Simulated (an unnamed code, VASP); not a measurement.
# TaH3Br: VASP beside the unnamed code

File INCAR:

```
PREC = Accurate
ENCUT = 600
EDIFF = 1E-6
ISMEAR = 0
SIGMA = 0.1
LREAL = F
LASPH = T
NELM = 150
ALGO = Normal
ISIF = 3
LWAVE = F
LCHARG = F
ISPIN = 2
MAGMOM = 1 0 0 0 0
LORBIT = 11
LMAXMIX = 4
GGA = PE
IBRION = 2
NSW = 90
EDIFFG = -0.04
```

File KPOINTS:

```
regular mesh
0
Gamma
  4 4 4
```

POSCAR

```
TaH3Br
1.0
    3.9509250400      0.0000000000      0.0000000000
    0.0000000000      3.9509250400      0.0000000000
    0.0000000000      0.0000000000      4.4402795100
Ta H Br
1 3 1
Direct
    0.0000000000      0.0000000000      0.0000000000
    0.0000000000      0.0000000000      0.5000000000
    0.0000000000      0.5000000000      0.0000000000
    0.5000000000      0.0000000000      0.0000000000
    0.5000000000      0.5000000000      0.5000000000
```

Input for the unnamed code:

```yaml
crystal:
  lattice:
    - [3.95092504, 0.0, 0.0]
    - [0.0, 3.95092504, 0.0]
    - [0.0, 0.0, 4.44027951]
  atoms:
    - { symbol: Ta, position: [0.0, 0.0, 0.0], spin: 1.0 }
    - { symbol: H, position: [0.0, 0.0, 0.5] }
    - { symbol: H, position: [0.0, 0.5, 0.0] }
    - { symbol: H, position: [0.5, 0.0, 0.0] }
    - { symbol: Br, position: [0.5, 0.5, 0.5] }
basis:
  ecutwfc: 420
kpoints:
  mp_grid: { grid: [4, 4, 4] }
hamiltonian:
  xc: pbe
scf:
  occupations: { method: gaussian, width: 0.1 }
  lower_state_search: "off"
output:
  forces: true
  stress: true
  eigenvalues: true
  populations: true
magnetization:
  spin_polarized: true
relax:
  adjacent_minimum: "off"
  f_tol: 0.04
  max_steps: 70
  cell: { stress_tol: 0.4 }
```

Change from the starting cell: species swapped into the KCrF3 type (P4/mmm, No. 123).

Alike in both runs: task relaxation of cell and atoms; functional PBE; k mesh 4 × 4 × 4; occupations gaussian, width 0.1 eV; collinear spin.

|  | VASP | unnamed code |
| --- | --- | --- |
| version | VASP 6.6.1 | unnamed code |
| potentials or method | VASP PAW PBE potentials, release 64 (Ta_pv, H, Br), cutoff 600 eV | scalar-relativistic, plane waves, PAW |
| valence electrons in the cell | 21 | 23 |

```tsv
	VASP	unnamed code	unnamed code less VASP
gap on the k mesh at the Fermi level, each at its own relaxed structure (eV)	none	none	-
net moment per atom (μB)	0.01	0.13	+0.116
size of the moment on the site where the two differ most (μB)	0.05	0.24	+0.182
relaxed volume (Å³/atom)	11.06	11.05	-0.007
relaxed cell length with the largest relative difference (Å)	3.810	3.809	-0.0011
```

The net moments are unlike, so the other rows may belong to different states. Site moments also hang on the region over which each program counts them. A gap of «none» marks a metal or a gap that the smearing closes. VASP's potentials hold 21 valence electrons a cell and the unnamed code's 23, so a difference there can come from the potentials and not from the codes.

The k mesh is coarse, so the values compare programs but aren't converged. Neither program's run includes spin-orbit coupling. Noted on VASP's run: the volume moved by over 15 %.

Cost of the runs:

- unnamed code: 63 s of wall time on 1 thread of an Intel Xeon at 2.5 GHz (Skylake/Cascade Lake), started by `dft run input.yaml --threads 1 --pin off --max-ram 2560MiB --backend cpu --events-out ev --progress --plain --runs-dir out`.

Each time is that of a single run on a host shared with other jobs, which can slow it. The unnamed code's time covers its whole relaxation, of 6 steps. The unnamed code was a development build.
